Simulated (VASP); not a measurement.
A run of VASP 6.6.1 is set up as follows.

Contents of INCAR:

```
  PREC = Accurate
  ENCUT = 520
  EDIFF = 1E-6
  ISMEAR = 0
  SIGMA = 0.05
  LREAL = False
  LASPH = True
  NELM = 200
  ALGO = Normal
  ISIF = 2
  LWAVE = False
  LCHARG = False
  ISPIN = 2
  MAGMOM = 0 0 0 1
  LORBIT = 11
  LMAXMIX = 4
  LDIPOL = True
  IDIPOL = 3
  DIPOL = 0.5 0.5 0.277
  GGA = PE
  IVDW = 12
  NBANDS = 24
  GGA_COMPAT = False
  NELMDL = -8
```

File KPOINTS:

```
regular mesh
0
Gamma
  9 9 1
```

The input POSCAR:

```
HfHO2
1.0
    3.2429183338      0.0000000000      0.0000000000
   -1.6214591669      2.8084496594      0.0000000000
    0.0000000000      0.0000000000     18.9470812416
Hf O H
1 2 1
Direct
    0.0000000000      0.0000000000      0.2624964002
    0.3333333333      0.6666666667      0.3138784896
    0.6666666667      0.3333333333      0.2111143109
    0.5555555556      0.4444444444      0.3186285616
```

Potentials or basis: VASP PAW PBE potentials, release 64 (Hf_pv, O, H).

Command:

```bash
$ cat potpaw_PBE.64/Hf_pv/POTCAR potpaw_PBE.64/O/POTCAR potpaw_PBE.64/H/POTCAR > POTCAR
$ mpirun -np 1 vasp_std > vasp.out
```

(1) What does it give for the site moments?

(2) Estimate the dispersion energy per atom.

(3) Estimate the net moment.

Answers

(1) Hf +0.03; O +0.02, +0.01; H +0.01 μB.

(2) -0.101 eV.

(3) 0.10 μB per cell.

Time and hardware: the PBE+D3(BJ) single point behind this (4 atoms in its input) took 8.3 min (wall time) on one MPI rank of AMD EPYC 9755. The host was shared with other jobs.
